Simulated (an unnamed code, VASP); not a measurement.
**One calculation of P2Se2O, two programs**

The input INCAR:

```
  PREC = Accurate
  ENCUT = 600
  EDIFF = 1E-6
  ISMEAR = 0
  SIGMA = 0.1
  LREAL = False
  LASPH = True
  NELM = 60
  ALGO = Normal
  ISIF = 3
  LWAVE = False
  LCHARG = False
  GGA = PE
  IVDW = 12
  IBRION = 2
  NSW = 90
  EDIFFG = -0.04
```

Contents of KPOINTS:

```
Automatic mesh
0
Gamma
  6 6 6
```

Contents of POSCAR:

```
P2Se2O
1.0
   -2.2241483700      2.2241483700      5.1390806500
    2.2241483700     -2.2241483700      5.1390806500
    2.2241483700      2.2241483700     -5.1390806500
P Se O
2 2 1
Direct
    0.7500000000      0.2500000000      0.5000000000
    0.2500000000      0.7500000000      0.5000000000
    0.3750000000      0.3750000000      0.0000000000
    0.6250000000      0.6250000000      0.0000000000
    0.0000000000      0.0000000000      0.0000000000
```

Input for the unnamed code:

```yaml
crystal:
  lattice:
    - [-2.22414837, 2.22414837, 5.13908065]
    - [2.22414837, -2.22414837, 5.13908065]
    - [2.22414837, 2.22414837, -5.13908065]
  atoms:
    - { symbol: P, position: [0.75, 0.25, 0.5] }
    - { symbol: P, position: [0.25, 0.75, 0.5] }
    - { symbol: Se, position: [0.375, 0.375, 0.0] }
    - { symbol: Se, position: [0.625, 0.625, 0.0] }
    - { symbol: O, position: [0.0, 0.0, 0.0] }
basis:
  ecutwfc: 420
kpoints:
  mp_grid: { grid: [6, 6, 6] }
hamiltonian:
  xc: pbe
  dispersion: d3bj
scf:
  occupations: { method: gaussian, width: 0.1 }
  lower_state_search: "off"
output:
  forces: true
  stress: true
  eigenvalues: true
relax:
  adjacent_minimum: "off"
  f_tol: 0.04
  max_steps: 70
  cell: { stress_tol: 0.4 }
```

Change from the starting cell: species swapped into the NdSi2Pt2 type (I4/mmm, No. 139).

Alike in both runs: task relaxation of cell and atoms; functional PBE; dispersion D3(BJ); k mesh 6 × 6 × 6; occupations gaussian, width 0.1 eV; no spin polarisation.

|  | VASP | unnamed code |
| --- | --- | --- |
| version | VASP 6.6.1 | unnamed code |
| potentials or method | VASP PAW PBE potentials, release 64 (P, Se, O), cutoff 600 eV | scalar-relativistic, plane waves, PAW |
| valence electrons in the cell | 28 | 48 |

VASP gave:

- gap on the k mesh at the Fermi level, each at its own relaxed structure (eV): none
- relaxed volume (Å³/atom): 16.93
- relaxed length of the cell vector where the two differ most in proportion (Å): 4.847

Problem. Estimate the unnamed code's values.

Solution. gap on the k mesh at the Fermi level, each at its own relaxed structure (eV): none; relaxed volume (Å³/atom): 16.89; relaxed length of the cell vector where the two differ most in proportion (Å): 4.843.

A gap of «none» marks a metal or a gap that the smearing closes. VASP's potentials hold 28 valence electrons a cell and the unnamed code's 48, so a difference there can come from the potentials and not from the codes.

Noted on VASP's run: the volume moved by over 15 %.

How long it took:

|  | unnamed code | VASP |
| --- | --- | --- |
| wall time | 74 s | not given |
| run on | 1 thread | 1 core |
| processor | Intel Xeon at 2.7 GHz | AMD EPYC 9R45 (Zen 5) |
| launch command | `dft run input.yaml --threads 1 --pin off --max-ram 2560MiB --backend cpu --events-out ev --progress --plain --runs-dir out` | `mpirun -np 1 vasp_std > vasp.out` |

Each time is that of a single run on a shared host, so it is rough. The unnamed code's time covers its whole relaxation, of 15 steps. The unnamed code was a development build. These times show the scale of the cost.
